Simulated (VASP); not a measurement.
Set up this calculation in VASP 6.6.1, as the native input.

```
Task                   : single point
Functional             : r2SCAN
Potentials or basis    : VASP PAW PBE potentials, release 64 (Mg, Se)
Cutoff                 : 660 eV
k mesh                 : 8 × 8 × 8
Occupations            : gaussian, width 0.05 eV
Spin                   : no spin polarisation
Dipole correction      : no
Further INCAR settings : ALGO = Normal; EDIFF = 1e-06; NBANDS = 11
```

The system is MgSe.

```xyz
2
Lattice="0.0000 2.7177 2.7177 2.7177 0.0000 2.7177 2.7177 2.7177 0.0000" Properties=species:S:1:pos:R:3 pbc="T T T"
Mg    0.0000    0.0000    0.0000
Se    2.7177    2.7177    2.7177
```

These files were run (other wordings do the same):

POSCAR

```
MgSe
1.0
    0.0000000000      2.7177368599      2.7177368599
    2.7177368599      0.0000000000      2.7177368599
    2.7177368599      2.7177368599      0.0000000000
Mg Se
1 1
Direct
    0.0000000000      0.0000000000      0.0000000000
    0.5000000000      0.5000000000      0.5000000000
```

INCAR.step1

```
SYSTEM = MgSe
ALGO = Normal
EDIFF = 1E-5
ENCUT = 660
GGA = PE
GGA_COMPAT = .FALSE.
ISMEAR = 0
LASPH = .TRUE.
LCHARG = .FALSE.
LREAL = .FALSE.
LWAVE = .TRUE.
NBANDS = 11
NELM = 120
PREC = Accurate
SIGMA = 0.05
```

INCAR.step2

```
SYSTEM = MgSe
ALGO = Normal
EDIFF = 1E-6
ENCUT = 660
GGA_COMPAT = .FALSE.
ISIF = 2
ISMEAR = 0
ISTART = 1
LASPH = .TRUE.
LCHARG = .TRUE.
LELF = .TRUE.
LMIXTAU = .TRUE.
LREAL = .FALSE.
LVHAR = .TRUE.
LWAVE = .FALSE.
METAGGA = R2SCAN
NBANDS = 11
NELM = 120
PREC = Accurate
SIGMA = 0.05
```

KPOINTS

```
k-points
0
G
  8 8 8
  0 0 0
```

Potentials or basis: VASP PAW PBE potentials, release 64 (Mg, Se).

Command:

```bash
$ cat potpaw_PBE.64/Mg/POTCAR potpaw_PBE.64/Se/POTCAR > POTCAR
$ cp INCAR.step1 INCAR
$ mpirun -np 1 vasp_std > vasp.out
$ cp INCAR.step2 INCAR
$ mpirun -np 1 vasp_std > vasp.out
```

Results of the run:

```
Pressure               : 1.1 GPa
Band gap on the k mesh : 2.48 eV (least direct gap 3.56 eV)
```

Caveat: the PAW data sets were made with another functional, which shifts forces and pressure a little.

Run time: 110 s on 1 thread of Intel Xeon 8259CL (shared host), peak memory 0.2 GiB.
